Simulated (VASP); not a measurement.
# Tl in VASP: single point with PBE

Aim: the single point of Tl with PBE.

All numbers are computed with VASP 6.6.1; they aren't measurements. Logs are shortened: lines on timing, memory, paths and dates and some standing lists are left out, and cuts for length are marked.

## 1. The cell of the first run

The cell holds a sublattice, 1 atom: a = 6.947 Å, b = 6.947 Å, c = 6.947 Å, α = 60.00°, β = 60.00°, γ = 60.00°.

## 2. Single point, PBE

File INCAR:

```
SYSTEM = Tl
PREC = Accurate
ENCUT = 400
EDIFF = 1E-6
ISMEAR = 0
SIGMA = 0.1
LREAL = .FALSE.
LASPH = .TRUE.
NELM = 120
ALGO = Normal
ISIF = 2
LWAVE = .FALSE.
LCHARG = .FALSE.
GGA = PE
NBANDS = 12
GGA_COMPAT = .FALSE.
```

File KPOINTS:

```
Automatic mesh
0
G
  6 6 6
  0 0 0
```

File POSCAR:

```
Tl
1.0
    0.0000000000      4.9123180000      4.9123180000
    4.9123180000      0.0000000000      4.9123180000
    4.9123180000      4.9123180000      0.0000000000
Tl
1
Direct
    0.0000000000      0.0000000000      0.0000000000
```

Potentials or basis: VASP PAW PBE potentials, release 64 (Tl_d).

Command:

```
$ cat potpaw_PBE.64/Tl_d/POTCAR > POTCAR
$ mpirun -np 1 vasp_std > vasp.out
```

OUTCAR:

```text
SYSTEM = Tl
   PREC = Accurate
   ENCUT = 400
   EDIFF = 1E-6
   ISMEAR = 0
   LREAL = .FALSE.
   LASPH = .TRUE.
   NELM = 120
   ISIF = 2
   GGA = PE

 ion  position               nearest neighbor table
   1  0.000  0.000  0.000-

  LATTYP: Found a face centered cubic cell.
 ALAT       =     9.8246360000

  Lattice vectors:

 A1 = (   0.0000000000,   4.9123180000,   4.9123180000)
 A2 = (   4.9123180000,   0.0000000000,   4.9123180000)
 A3 = (   4.9123180000,   4.9123180000,   0.0000000000)

Analysis of symmetry for initial positions (statically):
=====================================================================
 Subroutine PRICEL returns:
 Original cell was already a primitive cell.

 Routine SETGRP: Setting up the symmetry group for a
 face centered cubic supercell.

 Subroutine GETGRP returns: Found 48 space group operations
 (whereof 48 operations were pure point group operations)
 out of a pool of 48 trial point group operations.

The static configuration has the point symmetry O_h .

Analysis of symmetry for dynamics (positions and initial velocities):
=====================================================================
 Subroutine PRICEL returns:
 Original cell was already a primitive cell.

 Routine SETGRP: Setting up the symmetry group for a
 face centered cubic supercell.

 Subroutine GETGRP returns: Found 48 space group operations
 (whereof 48 operations were pure point group operations)
 out of a pool of 48 trial point group operations.

The dynamic configuration has the point symmetry O_h .

 Subroutine INISYM returns: Found 48 space group operations
 (whereof 48 operations are pure point group operations),
 and found     1 'primitive' translations

----------------------------------------------------------------------------------------

                                     Primitive cell

  volume of cell :     237.0770

  direct lattice vectors                    reciprocal lattice vectors
     0.000000000  4.912318000  4.912318000    -0.101784941  0.101784941  0.101784941
     4.912318000  0.000000000  4.912318000     0.101784941 -0.101784941  0.101784941
     4.912318000  4.912318000  0.000000000     0.101784941  0.101784941 -0.101784941

  length of vectors
     6.947066738  6.947066738  6.947066738     0.176296690  0.176296690  0.176296690

  position of ions in fractional coordinates (direct lattice)
     0.000000000  0.000000000  0.000000000

  ion indices of the primitive-cell ions
   primitive index   ion index
                 1           1

----------------------------------------------------------------------------------------
[... 73 lines left out ...]
   NUPDOWN=      -1.0000    fix difference up-down
   EMIN   =  10.00;   EMAX   =-10.00  energy-range for DOS
   EFERMI =   0.00;   METHOD = LEGACY
   ISMEAR =     0;   SIGMA  =   0.10  broadening in eV -4-tet -1-fermi 0-gaus
   EFERMI_NEDOS =   21; number of points for ismear=-14 and -15
   IALGO  =     38    algorithm
   IMIX   =      4    mixing-type and parameters
     AMIX     =   0.40;   BMIX     =  1.00
     AMIX_MAG =   1.60;   BMIX_MAG =  1.00
  volume/ion in A,a.u.               =     237.08      1599.87
  Fermi-wavevector in a.u.,A,eV,Ry     =   0.621956  1.175326  5.263127  0.386829
  Thomas-Fermi vector in A             =   1.681642
   LORBIT       =      0    0 simple, 1 ext, 2 COOP (PROOUT), +10 PAW based schemes
   GGA     = PE    functional components
   LHFCALC =     F    Hartree Fock is set to
   AEXX    =    0.0000 exact exchange contribution
   IVDW    =     0    specifies the selected vdW correction
   LEPSILON=     F    determine dielectric tensor
   LRPA    =     F    only Hartree local field effects (RPA)
 non-spin polarized calculation
 Gauss-broadening in eV      SIGMA  =   0.10
  energy-cutoff  :      400.00
  volume of cell :      237.08
 maximum number of plane-waves:      4333
 NGX is ok and might be reduce to    48
   NGX = 23   NGY = 23   NGZ = 23

 number of electron      13.0000003 magnetization

 Free energy of the ion-electron system (eV)
  ---------------------------------------------------
  ext. energy  EPLUGINS =         0.00000000
  ---------------------------------------------------
  free energy    TOTEN  =        -0.39294568 eV

  energy without entropy =       -0.35311178  energy(sigma->0) =       -0.37302873

 E-fermi :  -1.4059     XC(G=0):  -3.3778

 val. band max:       -1.4061442593   @ k =   0.5000   0.3333   0.1667
 cond. band min:      -1.3971045414   @ k =   0.3333   0.3333   0.0000
 fundamental gap:      0.0090397179
 Fermi energy:        -1.4058934445

 k-point     1 :       0.0000    0.0000    0.0000
  band No.  band energies     occupation
      1     -14.3715      2.00000
      2     -14.3715      2.00000
      3     -14.3715      2.00000
      4     -14.3714      2.00000
      5     -14.3714      2.00000
      6      -8.3808      2.00000
      7      -0.7296      0.00000
      8      -0.7296      0.00000
      9      -0.7296      0.00000
     10      -0.0342      0.00000
     11       3.1590      0.00000
     12       3.1590      0.00000
[... 211 lines left out ...]
 k-point    16 :      -0.3333    0.5000    0.1667
  band No.  band energies     occupation
      1     -14.3715      2.00000
      2     -14.3715      2.00000
      3     -14.3713      2.00000
      4     -14.3713      2.00000
      5     -14.3712      2.00000
      6      -8.3460      2.00000
      7      -1.3917      0.84111
      8      -1.1556      0.00040
      9      -1.0518      0.00000
     10       1.5585      0.00000
     11       2.1868      0.00000
     12       2.8218      0.00000

------------------------ aborting loop because EDIFF is reached ----------------------------------------

  FORCE on cell =-STRESS in cart. coord.  units (eV):
  Direction    XX          YY          ZZ          XY          YZ          ZX
  --------------------------------------------------------------------------------------
  -------------------------------------------------------------------------------------
  Total       -0.5676622     -0.5676622     -0.5676622      0.0000000      0.0000000     -0.0000000
  in kB       -3.8362874     -3.8362874     -3.8362874      0.0000000      0.0000000     -0.0000000
  external PRESSURE =      -3.8362874 kB  Pullay stress =       0.0000000 kB

 VOLUME and BASIS-vectors are now :
 -----------------------------------------------------------------------------
  energy-cutoff  :      400.00
  volume of cell :      237.08
      direct lattice vectors                 reciprocal lattice vectors
     0.000000000  4.912318000  4.912318000    -0.101784941  0.101784941  0.101784941
     4.912318000  0.000000000  4.912318000     0.101784941 -0.101784941  0.101784941
     4.912318000  4.912318000  0.000000000     0.101784941  0.101784941 -0.101784941

 POSITION                                       TOTAL-FORCE (eV/Angst)
 -----------------------------------------------------------------------------------
      0.00000      0.00000      0.00000         0.000000      0.000000     -0.000000
 -----------------------------------------------------------------------------------
    total drift:                               -0.000000     -0.000000     -0.000000

  FREE ENERGIE OF THE ION-ELECTRON SYSTEM (eV)
  ---------------------------------------------------
  free  energy   TOTEN  =        -0.3929456789 eV

  energy  without entropy=       -0.3531117780  energy(sigma->0) =       -0.37302873
```

OSZICAR:

```text
N       E                     dE             d eps       ncg     rms          rms(c)
DAV:   1     0.637864605294E+02    0.63786E+02   -0.35554E+03   404   0.555E+02
DAV:   2     0.164773569317E+01   -0.62139E+02   -0.60093E+02   440   0.146E+02
DAV:   3    -0.378420099561E+00   -0.20262E+01   -0.20117E+01   444   0.245E+01
DAV:   4    -0.389575583959E+00   -0.11155E-01   -0.11152E-01   412   0.234E+00
DAV:   5    -0.389828766014E+00   -0.25318E-03   -0.25318E-03   480   0.358E-01    0.198E-01
DAV:   6    -0.388513075798E+00    0.13157E-02   -0.25244E-03   404   0.266E-01    0.152E-01
DAV:   7    -0.390558163170E+00   -0.20451E-02   -0.75082E-03   392   0.363E-01    0.473E-02
DAV:   8    -0.391930640099E+00   -0.13725E-02   -0.82834E-04   392   0.161E-01    0.396E-02
DAV:   9    -0.392866588802E+00   -0.93595E-03   -0.12304E-03   388   0.984E-02    0.106E-02
DAV:  10    -0.392897017262E+00   -0.30428E-04   -0.33135E-05   396   0.184E-02    0.477E-03
DAV:  11    -0.392942157257E+00   -0.45140E-04   -0.80669E-05   388   0.243E-02    0.256E-03
DAV:  12    -0.392944579925E+00   -0.24227E-05   -0.84986E-06   404   0.117E-02    0.145E-03
DAV:  13    -0.392945678232E+00   -0.10983E-05   -0.27673E-06   384   0.639E-03    0.178E-04
DAV:  14    -0.392945678875E+00   -0.64347E-09   -0.17116E-07   304   0.109E-03
   1 F= -.39294568E+00 E0= -.37302873E+00  d E =-.398339E-01
```

It took 26 s on 1 thread of AMD EPYC 7R43 (Zen 3), shared host; peak memory 0.27 GiB.

Results:

```
Free energy            : -0.3929 eV
Pressure               : -0.4 GPa
Band gap on the k mesh : zero (an odd number of electrons rules out a gap without spin polarisation)
```

Caveat: spin-orbit coupling is left out, which moves the levels of the heavy elements.
